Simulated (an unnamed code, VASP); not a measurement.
## Two plane-wave programs on BeGeSb2

File POSCAR:

```
BeGeSb2
1.0
    4.2322033738      0.0000000000      0.0000000000
    0.0000000000      4.2322033738      0.0000000000
    0.0000000000      0.0000000000     11.5275184571
Be Sb Ge
2 4 2
Direct
    0.5000000000      0.0000000000      0.8902791049
    0.0000000000      0.5000000000      0.1097208951
    0.5000000000      0.5000000000      0.0000000000
    0.0000000000      0.0000000000      0.2172419103
    0.5000000000      0.5000000000      0.5000000000
    0.0000000000      0.0000000000      0.7827580897
    0.5000000000      0.0000000000      0.3573663466
    0.0000000000      0.5000000000      0.6426336534
```

File INCAR.step1:

```
SYSTEM = BeGeSb2
ALGO     = Normal         ! electronic algorithm
EDIFF    = 1E-5           ! SCF threshold, eV
ENCUT    = 520            ! plane-wave cutoff, eV
GGA      = PE             ! functional
ISIF     = 2              ! what is computed and relaxed
ISMEAR   = -1             ! smearing method
KPAR     = 4            
LASPH    = .TRUE.         ! aspherical terms in the spheres
LREAL    = .FALSE.        ! projectors in reciprocal space
LWAVE    = .TRUE.         ! write WAVECAR
NBANDS   = 36             ! bands
NELM     = 80             ! most SCF steps
PREC     = Accurate       ! precision mode
SIGMA    = 0.02           ! smearing width, eV
```

INCAR.step2

```
SYSTEM = BeGeSb2
ALGO     = Normal         ! electronic algorithm
EDIFF    = 1E-6           ! SCF threshold, eV
ENCUT    = 520            ! plane-wave cutoff, eV
GGA      = PE             ! functional
HFSCREEN = 0.2079         ! screening, 1/A
ISIF     = 2              ! what is computed and relaxed
ISMEAR   = -1             ! smearing method
ISTART   = 1            
KPAR     = 4            
LASPH    = .TRUE.         ! aspherical terms in the spheres
LCHARG   = .TRUE.         ! write CHGCAR
LHFCALC  = .TRUE.         ! exact exchange
LREAL    = .FALSE.        ! projectors in reciprocal space
LVHAR    = .TRUE.       
LWAVE    = .FALSE.        ! write WAVECAR
NBANDS   = 36             ! bands
NELM     = 80             ! most SCF steps
PREC     = Accurate       ! precision mode
PRECFOCK = Fast         
SIGMA    = 0.02           ! smearing width, eV
```

File KPOINTS:

```
k-points
0
G
  4 4 2
  0 0 0
```

Input for the unnamed code:

```yaml
crystal:
  lattice:
    - [4.2322033738, 0.0, 0.0]
    - [0.0, 4.2322033738, 0.0]
    - [0.0, 0.0, 11.5275184571]
  atoms:
    - { symbol: Be, position: [0.5, 0.0, 0.8902791049] }
    - { symbol: Sb, position: [0.5, 0.5, 0.0] }
    - { symbol: Be, position: [0.0, 0.5, 0.1097208951] }
    - { symbol: Sb, position: [0.0, 0.0, 0.2172419103] }
    - { symbol: Ge, position: [0.5, 0.0, 0.3573663466] }
    - { symbol: Sb, position: [0.5, 0.5, 0.5] }
    - { symbol: Ge, position: [0.0, 0.5, 0.6426336534] }
    - { symbol: Sb, position: [0.0, 0.0, 0.7827580897] }
kpoints:
  mp_grid: { grid: [4, 4, 2] }
  band_path:
    path:
      - [0.0, 0.0, 0.0]
      - [0.0, 0.5, 0.0]
      - [0.5, 0.5, 0.0]
      - [0.0, 0.0, 0.5]
      - [0.0, 0.5, 0.5]
      - [0.5, 0.5, 0.5]
      - [0.15, 0.15, 0.5]
    npoints: 1
hamiltonian:
  xc: hse06
scf:
  occupations: { method: fermi_dirac, width: 0.02 }
  n_extra_bands: 6
output:
  forces: true
  stress: true
  eigenvalues: true
```

Alike in both runs: task single point; functional HSE06; k mesh 4 × 4 × 2; occupations fermi-dirac, width 0.02 eV; no spin polarisation.

```csv
,VASP,unnamed code
version,VASP 6.6.1,unnamed code
potentials or method,"VASP PAW PBE potentials, release 64 (Be, Sb, Ge_d)","plane waves, PAW"
plane-wave cutoff (eV),520,420
valence electrons in the cell,52,92
```

The unnamed code gave:

```
pressure (GPa)                     : -0.5
rms of the force components (eV/Å) : 0.036
```

Question: Estimate VASP's values.

Answer: Pressure (GPa): -1.0; rms of the force components (eV/Å): 0.048.

VASP's potentials hold 52 valence electrons a cell and the unnamed code's 92, so a difference there can come from the potentials and not from the codes. The unnamed code's warnings: stress exchange threshold loose, stress scf threshold loose.

Neither program's run includes spin-orbit coupling.

Cost of the runs:

- unnamed code: 67 s of wall time on 1 NVIDIA H100 GPU, with 2 threads of an AMD EPYC 7R13 (Zen 3).

Each run was timed once on a host shared with other jobs, which can slow it. A time includes anything else that the run computed. The unnamed code was a development build.
